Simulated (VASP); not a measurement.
Write the native input for VASP 6.6.1 that does the following.

- Task: relaxation of cell and atoms
- Functional: PBE
- Potentials or basis: VASP PAW PBE potentials, release 64 (Hf_pv, N)
- Cutoff: 600 eV
- k mesh: 15 × 15 × 15
- Occupations: methfessel-paxton, width 0.1 eV
- Spin: no spin polarisation
- Dipole correction: no
- Further INCAR settings: ALGO = Normal; EDIFF = 1e-07; IBRION = 2; EDIFFG = -0.005; NSW = 80; ISIF = 3

The structure of HfN lies in POSCAR:

```
HfN
1.0
    0.0000000000      2.2558601000      2.2558601000
    2.2558601000      0.0000000000      2.2558601000
    2.2558601000      2.2558601000      0.0000000000
Hf N
1 1
Direct
    0.0000000000      0.0000000000      0.0000000000
    0.5000000000      0.5000000000      0.5000000000
```

These files were run (other wordings do the same):

INCAR

```
  PREC = Accurate
  ENCUT = 600
  EDIFF = 1E-7
  ISMEAR = 1
  SIGMA = 0.1
  LREAL = F
  LASPH = T
  NELM = 120
  ALGO = Normal
  ISIF = 3
  LWAVE = F
  LCHARG = F
  GGA = PE
  IBRION = 2
  NSW = 80
  EDIFFG = -0.005
  GGA_COMPAT = F
  NELMIN = 4
```

KPOINTS

```
Automatic mesh
0
Gamma
  15 15 15
```

Potentials or basis: VASP PAW PBE potentials, release 64 (Hf_pv, N).

Command:

```console
$ cat potpaw_PBE.64/Hf_pv/POTCAR potpaw_PBE.64/N/POTCAR > POTCAR
$ mpirun -np 1 vasp_std > vasp.out
```

It gave:

* Relaxed volume: 11.65 Å³/atom
* Relaxed cell: a = 3.206 Å, b = 3.206 Å, c = 3.206 Å, α = 60.00°, β = 60.00°, γ = 60.00°
* Space group after relaxing (to 0.1 Å): Fm-3m (No. 225)
* Energy gained by relaxing: 2.1 meV/atom
* Ionic steps: 3
* Pressure after relaxing: 0.0 GPa
* Band gap on the k mesh: zero (an odd number of electrons rules out a gap without spin polarisation)

Caveat: spin-orbit coupling is left out, which moves the levels of the heavy elements; an odd number of electrons without spin polarisation forces a metal; a magnetic or distorted state may lie lower.

Wall time 2.9 min on 1 thread of Oxide Virtual Turin-like Processor, on a shared host, peak memory 0.17 GiB.
